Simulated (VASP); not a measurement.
Wanted: the native input for a VASP 6.6.1 run.

- Task: single point
- Functional: PBEsol
- Potentials or basis: VASP PAW PBE potentials, release 64 (Si, N)
- Cutoff: 520 eV
- k mesh: 6 × 6 × 6
- Occupations: gaussian, width 0.02 eV
- Spin: no spin polarisation
- Dipole correction: no
- Further INCAR settings: ALGO = Normal; EDIFF = 1e-07; NBANDS = 45

The structure of Si3N4 lies in POSCAR:

```
Si3N4
1.0
   -3.1949361920      3.1949361920      3.1949361920
    3.1949361920     -3.1949361920      3.1949361920
    3.1949361920      3.1949361920     -3.1949361920
Si N
6 8
Direct
    0.2500000000      0.1250000000      0.8750000000
    0.8750000000      0.2500000000      0.1250000000
    0.7500000000      0.3750000000      0.6250000000
    0.6250000000      0.7500000000      0.3750000000
    0.1250000000      0.8750000000      0.2500000000
    0.3750000000      0.6250000000      0.7500000000
    0.5585841147      0.5585841147      0.5585841147
    0.4414158853      0.5000000000      0.0000000000
    0.5000000000      0.0000000000      0.9414158853
    0.0000000000      0.4414158853      0.5000000000
    0.9414158853      0.5000000000      0.0000000000
    0.0585841147      0.0585841147      0.0585841147
    0.0000000000      0.9414158853      0.5000000000
    0.5000000000      0.0000000000      0.4414158853
```

One way to write it, as run:

INCAR

```
SYSTEM = Si3N4
ALGO = Normal
EDIFF = 1E-7
ENCUT = 520
GGA = PS
ISIF = 2
ISMEAR = 0
LASPH = .TRUE.
LCHARG = .FALSE.
LREAL = .FALSE.
LWAVE = .FALSE.
NBANDS = 45
NELM = 60
PREC = Accurate
SIGMA = 0.02
```

KPOINTS

```
k-points
0
G
  6 6 6
  0 0 0
```

Potentials or basis: VASP PAW PBE potentials, release 64 (Si, N).

Launch:

```sh
$ cat potpaw_PBE.64/Si/POTCAR potpaw_PBE.64/N/POTCAR > POTCAR
$ mpirun -np 1 vasp_std > vasp.out
```

It gave:

```json
{
 "Pressure": "8.6 GPa",
 "Band gap on the k mesh": "4.03 eV (least direct gap 4.22 eV)"
}
```

Caveat: the cell stands under pressure; the PAW data sets were made with another functional, which shifts forces and pressure a little.

Run time: 62 s on 1 thread of AMD EPYC 9R45 96-Core Processor (Zen 5), with other jobs on the host, peak memory 0.24 GiB.
